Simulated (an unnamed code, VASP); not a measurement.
**F in VASP and in the unnamed code**

The input INCAR:

```
PREC     = Accurate       # precision mode
ENCUT    = 520            # plane-wave cutoff, eV
EDIFF    = 1E-8           # SCF threshold, eV
ISMEAR   = -1             # smearing method
SIGMA    = 0.05           # smearing width, eV
LREAL    = False          # projectors in reciprocal space
LASPH    = True           # aspherical terms in the spheres
NELM     = 120            # most SCF steps
ALGO     = Normal         # electronic algorithm
ISIF     = 2              # what is computed and relaxed
LWAVE    = False          # write WAVECAR
LCHARG   = False          # write CHGCAR
GGA      = PE             # functional
LEFG     = True         
NBANDS   = 10             # bands
GGA_COMPAT= False
```

Contents of KPOINTS:

```
regular mesh
0
Gamma
  18 18 18
```

Contents of POSCAR:

```
F
1.0
   -1.3878475736      1.3878475736      1.3606348761
    1.3878475736     -1.3878475736      1.3606348761
    1.3334221786      1.3334221786     -1.3606348761
F
1
Direct
    0.0000000000      0.0000000000      0.0000000000
```

Input for the unnamed code:

```yaml
crystal:
  lattice:
    - [-1.3878475736, 1.3878475736, 1.3606348761]
    - [1.3878475736, -1.3878475736, 1.3606348761]
    - [1.3334221786, 1.3334221786, -1.3606348761]
  atoms:
    - { symbol: F, position: [0.0, 0.0, 0.0] }
kpoints:
  mp_grid: { grid: [18, 18, 18] }
scf:
  occupations: { method: fermi_dirac, width: 0.05 }
hamiltonian:
  xc: pbe
  pseudopotentials: { kind: all_electron, datasets: crystal }
output:
  forces: true
  stress: true
  eigenvalues: true
  efg: { contact_densities: true }
```

Change from the starting cell: xy shear strain of -4 %.

Alike in both runs: task electric field gradients; functional PBE; k mesh 18 × 18 × 18; occupations fermi-dirac, width 0.05 eV; no spin polarisation.

|  | VASP | unnamed code |
| --- | --- | --- |
| version | VASP 6.6.1 | unnamed code |
| potentials or method | VASP PAW PBE potentials, release 64 (F), cutoff 520 eV | all-electron PAW with datasets made for the crystal, scalar-relativistic |

The unnamed code gave:

| Item | Value |
| --- | --- |
| pressure (GPa) | -0.2 |
| traceless stress, the component that is largest in VASP (GPa) | -4.63 |
| size of Vzz on the site where it differs most (V/Å²) | 47.6 |

**Question.** Estimate VASP's values.

**Answer.** Pressure (GPa): -0.8; traceless stress, the component that is largest in VASP (GPa): -4.57; size of Vzz on the site where it differs most (V/Å²): 48.0.

The unnamed code ran all-electron here, and VASP with PAW potentials. The unnamed code's warnings: printed levels off.

How long it took:

|  | VASP | unnamed code |
| --- | --- | --- |
| wall time | not given | 19 s |
| run on | 1 core | 1 thread |
| processor | Intel Xeon 8481C | Arm Neoverse V1 |
| launch command | `mpirun -np 1 vasp_std > vasp.out` | `dft run input.yaml --threads 1 --pin off --max-ram 2048MiB --backend cpu --events-out ev --progress --plain --runs-dir out` |

Each time is that of a single run on a shared host, so it is rough. A run may also have computed things that aren't shown. The unnamed code was a development build. These times show the scale of the cost.
